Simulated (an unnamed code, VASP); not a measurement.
# One calculation of Na, two programs

```xyz
1
Lattice="-1.7197 1.7197 2.4150 1.7197 -1.7197 2.4150 1.7197 1.7197 -2.4150" Properties=species:S:1:pos:R:3 pbc="T T T"
Na    0.0000    0.0000    0.0000
```

Change from the starting cell: equal engineering shear yz, xz and xy +0.0000, equal normal strain along x, y and z -0.0500.

Alike in both runs: task single point; functional LDA; k mesh 18 × 18 × 18; occupations gaussian, width 0.15 eV; no spin polarisation.

```csv
,VASP,unnamed code
version,VASP 6.6.1,unnamed code
potentials or method,"VASP PAW LDA potentials, release 64 (Na_pv)","scalar-relativistic, plane waves, PAW"
plane-wave cutoff (eV),520,520
valence electrons in the cell,7,9
```

|  | VASP | unnamed code | unnamed code less VASP |
| --- | --- | --- | --- |
| gap on the k mesh at the Fermi level (eV) | none | none | - |
| pressure (GPa) | 1.9 | 1.9 | +0.02 |

LDA's correlation is that of Perdew and Zunger in VASP and of Perdew and Wang (1992) in the unnamed code. A gap of «none» marks a metal or a gap that the smearing closes. VASP's potentials hold 7 valence electrons a cell and the unnamed code's 9, so a difference there can come from the potentials and not from the codes.

Time and hardware:

- unnamed code: 12 s of wall time on 1 thread of an Arm Neoverse N1, started by `dft run input.yaml --threads 1 --pin off --max-ram 2048MiB --backend cpu --events-out ev --progress --plain --runs-dir out`.

Each time is that of a single run on a shared host, so it is rough. A time includes anything else that the run computed. The unnamed code was a development build. These times show the scale of the cost.
